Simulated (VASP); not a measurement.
Set up this calculation in VASP 6.6.1, as the native input.

| Property | Result |
| --- | --- |
| Task | single point |
| Functional | LDA |
| Potentials or basis | VASP PAW LDA potentials, release 64 (C) |
| Cutoff | 600 eV |
| k mesh | 24 × 24 × 3 |
| Occupations | fermi-dirac, width 0.1 eV |
| Spin | no spin polarisation |
| Dipole correction | no |
| Further INCAR settings | ALGO = Normal; EDIFF = 1e-06; NBANDS = 16 |

The structure of C lies in POSCAR:

```
C
1.0
    1.6724042726      0.0000000000      0.0000000000
   -0.8362021363      1.4483445854      0.0000000000
    0.0000000000      0.0000000000     11.9403108667
C
4
Direct
    0.0000000000      1.0000000000      0.0000000000
    1.0000000000      1.0000000000      0.5000000000
    0.3333333333      0.6666666667      0.2500000000
    0.6666666667      0.3333333333      0.7500000000
```

The input as run:

INCAR

```
PREC = Accurate
ENCUT = 600
EDIFF = 1E-6
ISMEAR = -1
SIGMA = 0.1
LREAL = False
LASPH = True
NELM = 120
ALGO = Normal
ISIF = 2
LWAVE = False
LCHARG = False
GGA = CA
NBANDS = 16
GGA_COMPAT = False
```

KPOINTS

```
Automatic mesh
0
Gamma
  24 24 3
```

Potentials or basis: VASP PAW LDA potentials, release 64 (C).

Run with:

```console
$ cat potpaw_LDA.64/C/POTCAR > POTCAR
$ mpirun -np 1 vasp_std > vasp.out
```

Results of the run:

```yaml
Pressure: 7.7 GPa
Band_gap_on_the_k_mesh: zero (bands 8 and 9 overlap by 2.45 eV)
```

Caveat: the stress differs along the axes, from 0 to 11 GPa.

Wall time 28 s on 1 thread of Intel Xeon 8481C, with other jobs on the host, peak memory 0.16 GiB.
